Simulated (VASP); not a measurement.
TiCo: single point with r2SCAN

The system is TiCo.

```
Ti Co
1.0
     3.00664    0.00000    0.00000
     0.00000    3.00664    0.00000
     0.00000    0.00000    6.05523
Ti Co
2 2
Direct
  0.00000 0.50000 0.65022
  0.50000 0.00000 0.34978
  0.00000 0.50000 0.11186
  0.50000 0.00000 0.88814
```

```json
{
 "Program": "VASP 6.6.1",
 "Task": "single point",
 "Functional": "r2SCAN",
 "Potentials or basis": "VASP PAW PBE potentials, release 64 (Ti_sv, Co)",
 "Cutoff": "660 eV",
 "k mesh": "14 × 14 × 8",
 "Occupations": "gaussian, width 0.1 eV",
 "Spin": "collinear spin, ferrimagnetic start",
 "Starting moments": "[-0.26, -0.26, 1.88, 1.88] μB"
}
```

| Item | Value |
| --- | --- |
| Pressure | 0.3 GPa |
| Largest force | 0.018 eV/Å |
| Net moment | 2.49 μB per cell |
| Site moments | Ti -0.26; Co +1.66 μB |
| Valence electrons inside the program's atomic spheres | Ti 10.29; Co 8.22 |

Forces in eV/Å, atoms in the order of the input:
```
Ti   0.000  0.000  0.018
Ti   0.000  0.000 -0.018
Co   0.000  0.000 -0.014
Co   0.000  0.000  0.014
```

Levels at points of the mesh, in eV from the Fermi level:
Spin up:
| k point | band 18 | band 19 | band 20 | band 21 | band 22 | band 23 | band 24 | band 25 | band 26 | band 27 |
| --- | --- | --- | --- | --- | --- | --- | --- | --- | --- | --- |
| (0.00, 0.00, 0.00) | -2.06 | -2.06 | -1.56 | -1.45 | -0.72 | 1.37 | 1.55 | 1.55 | 2.29 | 2.99 |
| (0.50, 0.00, 0.00) | -1.73 | -1.72 | -1.72 | -0.41 | -0.41 | 0.94 | 0.94 | 1.70 | 1.70 | 1.71 |
| (0.50, 0.50, 0.00) | -2.47 | -1.26 | -1.26 | -1.21 | -1.21 | 1.09 | 1.09 | 2.76 | 2.76 | 3.20 |
| (0.00, 0.00, 0.50) | -2.04 | -2.04 | -1.57 | -1.07 | -0.61 | 1.35 | 1.85 | 1.85 | 3.01 | 3.01 |
| (0.50, 0.00, 0.50) | -1.98 | -1.81 | -1.81 | -0.46 | -0.46 | 0.62 | 0.62 | 1.69 | 1.69 | 1.73 |
| (0.50, 0.50, 0.50) | -2.47 | -1.43 | -1.43 | -0.55 | -0.55 | -0.38 | -0.38 | 2.94 | 2.94 | 4.17 |
Spin down:
```
           k point  band 18  band 19  band 20  band 21  band 22  band 23
(0.00, 0.00, 0.00)    -0.76    -0.68    -0.19    -0.05     1.22     1.22
(0.50, 0.00, 0.00)    -0.46     0.02     0.02     0.67     0.67     1.61
(0.50, 0.50, 0.00)    -1.51     0.88     0.88     1.25     1.25     1.54
(0.00, 0.00, 0.50)    -0.76    -0.76    -0.23     1.30     1.59     1.59
(0.50, 0.00, 0.50)    -0.72    -0.53    -0.53     0.95     0.95     1.62
(0.50, 0.50, 0.50)    -1.04    -0.25    -0.25     1.10     1.10     1.54
```

Wall time 9.9 min on 4 MPI ranks on Intel(R) Xeon(R) 6975P-C (Granite Rapids), on a shared host, peak memory 0.74 GiB a rank.

Caveat: the PAW data sets were made with another functional, which shifts forces and pressure a little.
